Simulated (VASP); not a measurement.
# Ga2Te2Pd (P4mm) in VASP: further runs, part 2 of 2

VASP 6.6.1. Earlier steps stand in the parts before.

### Step 4. Relaxation of cell and atoms, PBE

INCAR

```
PREC = Accurate
ENCUT = 500
EDIFF = 1E-7
ISMEAR = 0
SIGMA = 0.1
LREAL = False
LASPH = True
NELM = 120
ALGO = Normal
ISIF = 3
LWAVE = False
LCHARG = False
GGA = PE
IBRION = 2
NSW = 100
EDIFFG = -0.01
GGA_COMPAT = False
NELMIN = 4
```

KPOINTS

```
regular mesh
0
Gamma
  6 6 6
```

POSCAR

```
Ga2Te2Pd
1.0
    5.3625094265      0.0000000000      0.0000000000
    0.0000000000      5.3625094265      0.0000000000
    0.0000000000      0.0000000000      5.1293353384
Ga Te Pd
2 2 1
Direct
    0.0000000000      0.0000000000      0.1820243896
    0.0000000000      0.0000000000      0.6757694052
    0.5000000000      0.0000000000      0.9390239082
    0.0000000000      0.5000000000      0.9390239082
    0.5000000000      0.5000000000      0.8731794087
```

Potentials or basis: VASP PAW PBE potentials, release 64 (Ga_d, Te, Pd).

Command:

```bash
$ cat potpaw_PBE.64/Ga_d/POTCAR potpaw_PBE.64/Te/POTCAR potpaw_PBE.64/Pd/POTCAR > POTCAR
$ mpirun -np 1 vasp_std > vasp.out
```

OUTCAR:

```text
PREC = Accurate
   ENCUT = 500
   EDIFF = 1E-7
   ISMEAR = 0
   LREAL = False
   LASPH = True
   NELM = 120
   ISIF = 3
   GGA = PE
   IBRION = 2
   NSW = 100
   EDIFFG = -0.01
   NELMIN = 4

 ion  position               nearest neighbor table
   1  0.000  0.000  0.182-   2 2.53   2 2.60   4 2.96   3 2.96   4 2.96   3 2.96
   2  0.000  0.000  0.676-   1 2.53   1 2.60   3 3.00   4 3.00   4 3.00   3 3.00
   3  0.500  0.000  0.939-   5 2.70   5 2.70   1 2.96   1 2.96   2 3.00   2 3.00
   4  0.000  0.500  0.939-   5 2.70   5 2.70   1 2.96   1 2.96   2 3.00   2 3.00
   5  0.500  0.500  0.873-   3 2.70   4 2.70   3 2.70   4 2.70

  LATTYP: Found a simple tetragonal cell.
 ALAT       =     5.3625094265
 C/A-ratio  =     0.9565177290

  Lattice vectors:

 A1 = (   5.3625094265,   0.0000000000,   0.0000000000)
 A2 = (   0.0000000000,   5.3625094265,   0.0000000000)
 A3 = (   0.0000000000,   0.0000000000,   5.1293353384)

Analysis of symmetry for initial positions (statically):
=====================================================================
 Subroutine PRICEL returns:
 Original cell was already a primitive cell.

 Routine SETGRP: Setting up the symmetry group for a
 simple tetragonal supercell.

 Subroutine GETGRP returns: Found  8 space group operations
 (whereof  8 operations were pure point group operations)
 out of a pool of 16 trial point group operations.

The static configuration has the point symmetry C_4v.

Analysis of symmetry for dynamics (positions and initial velocities):
=====================================================================
 Subroutine PRICEL returns:
 Original cell was already a primitive cell.

 Routine SETGRP: Setting up the symmetry group for a
 simple tetragonal supercell.

 Subroutine GETGRP returns: Found  8 space group operations
 (whereof  8 operations were pure point group operations)
 out of a pool of 16 trial point group operations.

The dynamic configuration has the point symmetry C_4v.

 Subroutine INISYM returns: Found  8 space group operations
 (whereof  8 operations are pure point group operations),
 and found     1 'primitive' translations

----------------------------------------------------------------------------------------

                                     Primitive cell

  volume of cell :     147.5018

  direct lattice vectors                    reciprocal lattice vectors
     5.362509426  0.000000000  0.000000000     0.186479859  0.000000000  0.000000000
     0.000000000  5.362509426  0.000000000     0.000000000  0.186479859  0.000000000
     0.000000000  0.000000000  5.129335338     0.000000000  0.000000000  0.194957033

  length of vectors
     5.362509426  5.362509426  5.129335338     0.186479859  0.186479859  0.194957033

  position of ions in fractional coordinates (direct lattice)
     0.000000000  0.000000000  0.182024390
     0.000000000  0.000000000  0.675769405
     0.500000000  0.000000000  0.939023908
     0.000000000  0.500000000  0.939023908
     0.500000000  0.500000000  0.873179409

  ion indices of the primitive-cell ions
   primitive index   ion index
                 1           1
[... 68 lines left out ...]
   ISTART =      0    job   : 0-new  1-cont  2-samecut
   ICHARG =      2    charge: 1-file 2-atom 10-const
   ISPIN  =      1    spin polarized calculation?
   LNONCOLLINEAR =      F non collinear calculations
   LSORBIT =      F    spin-orbit coupling
   LASPH  =      T    aspherical Exc in radial PAW
   ENCUT  =  500.0 eV  36.75 Ry    6.06 a.u.   9.78  9.78  9.35*2*pi/ulx,y,z
   NELM   =    120;   NELMIN=  4; NELMDL= -5     # of ELM steps
   EDIFF  = 0.1E-06   stopping-criterion for ELM
   LREAL  =      F    real-space projection
   EDIFFG = -.1E-01   stopping-criterion for IOM
   NSW    =    100    number of steps for IOM
   IBRION =      2    ionic relax: 0-MD 1-quasi-New 2-CG
   NFREE  =      1    steps in history (QN), initial steepest desc. (CG)
   ISIF   =      3    stress and relaxation
   ISYM   =      2    0-nonsym 1-usesym 2-fastsym
   POTIM  = 0.5000    time-step for ionic-motion
   TEBEG  =    0.0;   TEEND  =   0.0 temperature during run
   PSTRESS=    0.0 pullay stress
   NELECT =      48.0000    total number of electrons
   NUPDOWN=      -1.0000    fix difference up-down
   EMIN   =  10.00;   EMAX   =-10.00  energy-range for DOS
   EFERMI =   0.00;   METHOD = LEGACY
   ISMEAR =     0;   SIGMA  =   0.10  broadening in eV -4-tet -1-fermi 0-gaus
   EFERMI_NEDOS =   21; number of points for ismear=-14 and -15
   IALGO  =     38    algorithm
   IMIX   =      4    mixing-type and parameters
     AMIX     =   0.40;   BMIX     =  1.00
     AMIX_MAG =   1.60;   BMIX_MAG =  1.00
  volume/ion in A,a.u.               =      29.50       199.08
  Fermi-wavevector in a.u.,A,eV,Ry     =   1.126046  2.127919 17.251912  1.267980
  Thomas-Fermi vector in A             =   2.262726
   LORBIT       =      0    0 simple, 1 ext, 2 COOP (PROOUT), +10 PAW based schemes
   GGA     = PE    functional components
   LHFCALC =     F    Hartree Fock is set to
   AEXX    =    0.0000 exact exchange contribution
   IVDW    =     0    specifies the selected vdW correction
   LEPSILON=     F    determine dielectric tensor
   LRPA    =     F    only Hartree local field effects (RPA)
 conjugate gradient relaxation of ions
 non-spin polarized calculation
 Gauss-broadening in eV      SIGMA  =   0.10
  energy-cutoff  :      500.00
  volume of cell :      147.50
 maximum number of plane-waves:      3784
 NGX is ok and might be reduce to    40

--------------------------------------- Ionic step        1  -------------------------------------------

 number of electron      48.0000015 magnetization

 Free energy of the ion-electron system (eV)
  ---------------------------------------------------
  ext. energy  EPLUGINS =         0.00000000
  ---------------------------------------------------
  free energy    TOTEN  =       -17.59373074 eV

  energy without entropy =      -17.59046865  energy(sigma->0) =      -17.59209969

------------------------ aborting loop because EDIFF is reached ----------------------------------------

  FORCE on cell =-STRESS in cart. coord.  units (eV):
  Direction    XX          YY          ZZ          XY          YZ          ZX
  --------------------------------------------------------------------------------------
  -------------------------------------------------------------------------------------
  Total        0.1285006      0.1285006      0.8589060      0.0000000      0.0000000      0.0000000
  in kB        1.3957853      1.3957853      9.3295131      0.0000000      0.0000000      0.0000000
  external PRESSURE =       4.0403613 kB  Pullay stress =       0.0000000 kB
[... 98 lines left out ...]
  FREE ENERGIE OF THE ION-ELECTRON SYSTEM (eV)
  ---------------------------------------------------
  free  energy   TOTEN  =       -17.6050026629 eV

  energy  without entropy=      -17.6002834102  energy(sigma->0) =      -17.60264304

[... ionic steps 4 to 14 ...]

--------------------------------------- Ionic step       15  -------------------------------------------

 number of electron      47.9999989 magnetization

------------------------ aborting loop because EDIFF is reached ----------------------------------------
[... 73 lines left out ...]
--------------------------------------- Ionic step       17  -------------------------------------------

 number of electron      47.9999991 magnetization

 Free energy of the ion-electron system (eV)
  ---------------------------------------------------
  ext. energy  EPLUGINS =         0.00000000
  ---------------------------------------------------
  free energy    TOTEN  =       -17.61823019 eV

  energy without entropy =      -17.60937251  energy(sigma->0) =      -17.61380135

 E-fermi :   4.0179     XC(G=0):  -8.7409

 val. band max:        4.0152075210   @ k =   0.3333   0.1667   0.5000
 cond. band min:       4.0211689935   @ k =   0.5000   0.1667   0.1667
 fundamental gap:      0.0059614725
 Fermi energy:         4.0178513984

 k-point     1 :       0.0000    0.0000    0.0000
  band No.  band energies     occupation
      1     -11.1481      2.00000
      2     -11.0018      2.00000
      3     -11.0018      2.00000
      4     -10.9750      2.00000
      5     -10.9440      2.00000
      6     -10.8826      2.00000
[... 733 lines left out ...]
     27       6.5230      0.00000
     28       6.6119      0.00000

 [... further k-points ...]

------------------------ aborting loop because EDIFF is reached ----------------------------------------

  FORCE on cell =-STRESS in cart. coord.  units (eV):
  Direction    XX          YY          ZZ          XY          YZ          ZX
  --------------------------------------------------------------------------------------
  -------------------------------------------------------------------------------------
  Total       -0.0109953     -0.0109953     -0.0100566      0.0000000      0.0000000      0.0000000
  in kB       -0.1160464     -0.1160464     -0.1061393      0.0000000      0.0000000      0.0000000
  external PRESSURE =      -0.1127440 kB  Pullay stress =       0.0000000 kB
[... 20 lines left out ...]
  FREE ENERGIE OF THE ION-ELECTRON SYSTEM (eV)
  ---------------------------------------------------
  free  energy   TOTEN  =       -17.6182301856 eV

  energy  without entropy=      -17.6093725067  energy(sigma->0) =      -17.61380135

 reached required accuracy - stopping structural energy minimisation
```

OSZICAR:

```text
N       E                     dE             d eps       ncg     rms          rms(c)
DAV:   1     0.374644680420E+03    0.37464E+03   -0.21224E+04  2276   0.206E+03
[... 176 lines left out ...]
DAV:   1    -0.176184126854E+02   -0.19710E-03   -0.13350E-02  2336   0.712E-01    0.811E-02
DAV:   2    -0.176182860968E+02    0.12659E-03   -0.59075E-04  2976   0.216E-01    0.436E-02
DAV:   3    -0.176182431730E+02    0.42924E-04   -0.11954E-04  2636   0.840E-02    0.237E-02
DAV:   4    -0.176182301694E+02    0.13004E-04   -0.40474E-05  2720   0.439E-02    0.916E-03
DAV:   5    -0.176182301308E+02    0.38586E-07   -0.53733E-06  2460   0.184E-02    0.579E-03
DAV:   6    -0.176182301857E+02   -0.54897E-07   -0.10130E-06  2860   0.119E-02    0.139E-03
DAV:   7    -0.176182301856E+02    0.10641E-09   -0.17964E-07  1392   0.883E-03
  17 F= -.17618230E+02 E0= -.17613801E+02  d E =-.945103E-04
```

CONTCAR:

```text
Ga2Te2Pd
   1.00000000000000
     5.3190143529968736    0.0000000000000000    0.0000000000000000
     0.0000000000000000    5.3190143529968736    0.0000000000000000
     0.0000000000000000   -0.0000000000000000    5.3656556537667459
  Ga              Te              Pd
     2     2     1
Direct
     0.0000000000000000    0.0000000000000000    0.1865283959162885
     0.0000000000000000    0.0000000000000000    0.6708383856052639
     0.5000000000000000    0.0000000000000000    0.9462324245456787
     0.0000000000000000    0.5000000000000000    0.9462324245456787
     0.5000000000000000    0.5000000000000000    0.8591893892870883

  0.00000000E+00  0.00000000E+00  0.00000000E+00
  0.00000000E+00  0.00000000E+00  0.00000000E+00
  0.00000000E+00  0.00000000E+00  0.00000000E+00
  0.00000000E+00  0.00000000E+00  0.00000000E+00
  0.00000000E+00  0.00000000E+00  0.00000000E+00
```

Wall time 38 min (1 thread of Oxide Virtual Turin-like, shared host); peak memory 0.33 GiB.

What came out:

```yaml
Free_energy: -17.6182 eV
Relaxed_volume: 30.36 Å³/atom
Relaxed_cell: a = 5.319 Å, b = 5.319 Å, c = 5.366 Å, α = 90.00°, β = 90.00°, γ = 90.00°
Space_group_after_relaxing_to_0.1_Å: P4mm (No. 99)
Energy_gained_by_relaxing: 4.9 meV/atom
Ionic_steps: 17
Pressure_after_relaxing: 0.0 GPa
Largest_force_after_relaxing: 0.009 eV/Å
Band_gap_on_the_k_mesh: zero (bands 24 and 25 overlap by 2.72 eV)
```

Forces in eV/Å, atoms in the order of the input:
```
Ga   0.000  0.000  0.001
Ga   0.000  0.000  0.008
Te   0.000  0.000 -0.009
Te   0.000  0.000 -0.009
Pd   0.000  0.000  0.009
```

The path:
| step | energy change (eV) | largest force (eV/Å) | pressure (GPa) | volume (Å³) |
| --- | --- | --- | --- | --- |
| 1 | 0.0000 | 0.1736 | 0.40 | 147.50 |
| 2 | -0.0084 | 0.1066 | 0.02 | 149.09 |
| 3 | -0.0113 | 0.1440 | -0.44 | 151.25 |
| 4 | -0.0163 | 0.1149 | -0.31 | 151.38 |
| 5 | -0.0225 | 0.0818 | 0.08 | 151.66 |
| 6 | -0.0226 | 0.0839 | 0.14 | 151.70 |
| 7 | -0.0232 | 0.0675 | 0.04 | 152.18 |
| 8 | -0.0235 | 0.0448 | -0.10 | 152.83 |
| 9 | -0.0238 | 0.0366 | -0.07 | 152.69 |
| 10 | -0.0241 | 0.0274 | -0.02 | 152.51 |
| 11 | -0.0241 | 0.0317 | 0.00 | 152.44 |
| 12 | -0.0243 | 0.0127 | -0.04 | 152.38 |
| 13 | -0.0243 | 0.0242 | -0.05 | 152.35 |
| 14 | -0.0244 | 0.0213 | 0.00 | 152.00 |
| 15 | -0.0244 | 0.0205 | 0.03 | 151.86 |
| 16 | -0.0245 | 0.0122 | 0.00 | 151.82 |
| 17 | -0.0245 | 0.0090 | -0.01 | 151.80 |

Final structure:
```
CELL_PARAMETERS angstrom
5.31901 0.00000 0.00000
0.00000 5.31901 0.00000
0.00000 0.00000 5.36566
ATOMIC_POSITIONS crystal
Ga 0.00000 0.00000 0.18653
Ga 0.00000 0.00000 0.67084
Te 0.50000 0.00000 0.94623
Te 0.00000 0.50000 0.94623
Pd 0.50000 0.50000 0.85919
```

Caveat: spin-orbit coupling is left out, which moves the levels of the heavy elements.

### Step 5. Summary

| task | spin | cell | k mesh | smearing | gap on the mesh (eV) | pressure (GPa) | largest force (eV/Å) |
| --- | --- | --- | --- | --- | --- | --- | --- |
| single point | off | as given | 4 × 4 × 3 | gaussian 0.2 eV | none | 0.2 | 0.04 |
| single point | collinear | as given | 4 × 4 × 4 | gaussian 0.1 eV | none | 0.1 | 0.03 |
| relaxation of cell and atoms | off | relaxed | 6 × 6 × 6 | gaussian 0.1 eV | none | 0.0 | 0.01 |

Alike in all rows: level PBE; potentials or basis VASP PAW PBE potentials, release 64 (Ga_d, Te, Pd); cutoff (eV) 500.

Caveats: some runs use coarse meshes; spin-orbit coupling is left out, which moves the levels of the heavy elements.

Total energies depend on the potentials used, so only differences within one code and one set of settings carry meaning.

The gap in the log of VASP goes by the Fermi energy; the results here count the filled bands.